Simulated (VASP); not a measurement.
A run of VASP 6.6.1:

Contents of INCAR:

```
SYSTEM = SrRh3
PREC = Accurate
ENCUT = 600
EDIFF = 1E-6
ISMEAR = 0
SIGMA = 0.1
LREAL = .False.
LASPH = .True.
NELM = 100
ALGO = Normal
ISIF = 3
LWAVE = .False.
LCHARG = .False.
GGA = PE
IBRION = 2
NSW = 100
EDIFFG = -0.01
```

Contents of KPOINTS:

```
regular mesh
0
Gamma
  12 12 12
  0 0 0
```

POSCAR

```
SrRh3
1.0
    0.0000000000      3.2961159553      3.2961159553
    3.2961159553      0.0000000000      3.2961159553
    3.2961159553      3.2961159553      0.0000000000
Sr Rh
1 3
Direct
    0.5000000000      0.5000000000      0.5000000000
    0.0000000000      0.0000000000      0.0000000000
    0.2500000000      0.2500000000      0.2500000000
    0.7500000000      0.7500000000      0.7500000000
```

Potentials or basis: VASP PAW PBE potentials, release 64 (Sr_sv, Rh_pv).

Launch:

```console
$ cat potpaw_PBE.64/Sr_sv/POTCAR potpaw_PBE.64/Rh_pv/POTCAR > POTCAR
$ mpirun -np 1 vasp_std > vasp.out
```

Hardware: 1 thread of Intel(R) Xeon(R) 6975P-C (Granite Rapids), on a shared host.

How long does it take, and how much memory?

Wall time 3.4 min on 1 thread of Intel(R) Xeon(R) 6975P-C (Granite Rapids), on a shared host, peak memory 0.36 GiB. Counts: scf iterations 32, k points 72, ion steps 3.
